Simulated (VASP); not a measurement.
The system is RbCrBr3.

```
Cr Br Rb
1.0
     5.49281    0.00000    0.00000
     0.00000    5.49281    0.00000
     0.00000    0.00000    5.49281
Cr Br Rb
1 3 1
Direct
  0.00000 0.00000 0.00000
  0.50000 0.00000 0.00000
  0.00000 0.50000 0.00000
  0.00000 0.00000 0.50000
  0.50000 0.50000 0.50000
```

- Program: VASP 6.6.1
- Task: relaxation of cell and atoms
- Functional: PBE
- Potentials or basis: VASP PAW PBE potentials, release 64 (Cr_pv, Br, Rb_sv)
- Cutoff: 600 eV
- k mesh: 5 × 5 × 5
- Occupations: gaussian, width 0.0592 eV
- Spin: collinear spin, ferromagnetic start
- Starting moments: [4.0, 0.0, 0.0, 0.0, 0.0] μB
- Hubbard terms: Cr d U = 5.2 eV

At the start: pressure -1.4 GPa; volume 33.14 Å³/atom.

Where does the relaxation end?

Over 3 steps the energy falls by 8.6 meV/atom and the volume is 31.27 Å³/atom (-5.7 %); space group Pm-3m (No. 221, to 0.1 Å) before and after; moment 4.00 μB per cell.

The path:
| step | energy change (eV) | largest force (eV/Å) | pressure (GPa) | volume (Å³) |
| --- | --- | --- | --- | --- |
| 1 | 0.0000 | 0.0000 | -1.36 | 165.72 |
| 2 | -0.0388 | 0.0000 | -0.46 | 159.05 |
| 3 | -0.0429 | 0.0000 | -0.02 | 156.34 |

Final structure:
```xyz
5
Lattice="5.3871 0.0000 0.0000 0.0000 5.3872 0.0000 0.0000 0.0000 5.3872" Properties=species:S:1:pos:R:3 pbc="T T T"
Cr    0.0000    5.3872    0.0000
Br    2.6935    0.0000    5.3872
Br    5.3871    2.6936    5.3872
Br    5.3871    0.0000    2.6936
Rb    2.6935    2.6936    2.6936
```

The PBE+U cell relaxation behind this (5 atoms in its input) needed 11 min (wall time) on 4 MPI ranks of AMD EPYC 7R43 (Zen 3). The command was `mpirun -np 4 vasp_std > vasp.out`. The host was shared, so the time is rough.
